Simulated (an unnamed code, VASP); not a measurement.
## Two plane-wave programs on NbN

```xyz
2
Lattice="0.0000 2.1910 2.1910 2.1910 0.0000 2.1910 2.1910 2.1910 0.0000" Properties=species:S:1:pos:R:3 pbc="T T T"
Nb    2.1910    2.1910    2.1910
N     0.0000    0.0000    0.0000
```

Change from the starting cell: parallel moments scaled by 0.1, free total moment.

Alike in both runs: task single point; functional PBE; k mesh 7 × 7 × 7; occupations fermi-dirac, width 0.02 eV; collinear spin.

|  | VASP | unnamed code |
| --- | --- | --- |
| version | VASP 6.6.1 | unnamed code |
| potentials or method | VASP PAW PBE potentials, release 64 (Nb_sv, N) | PAW, plane waves, scalar-relativistic |
| plane-wave cutoff (eV) | 600 | 420 |
| valence electrons in the cell | 18 | 18 |

|  | VASP | unnamed code | unnamed code less VASP |
| --- | --- | --- | --- |
| pressure (GPa) | 7.9 | 8.6 | +0.70 |
| net moment per atom (μB) | 0.00 | 0.03 | +0.025 |
| size of the moment on the site where the two differ most (μB) | 0.00 | 0.03 | +0.030 |

Site moments also hang on the region over which each program counts them. With one functional, cell and mesh, what is left measures potentials, basis and numerics.
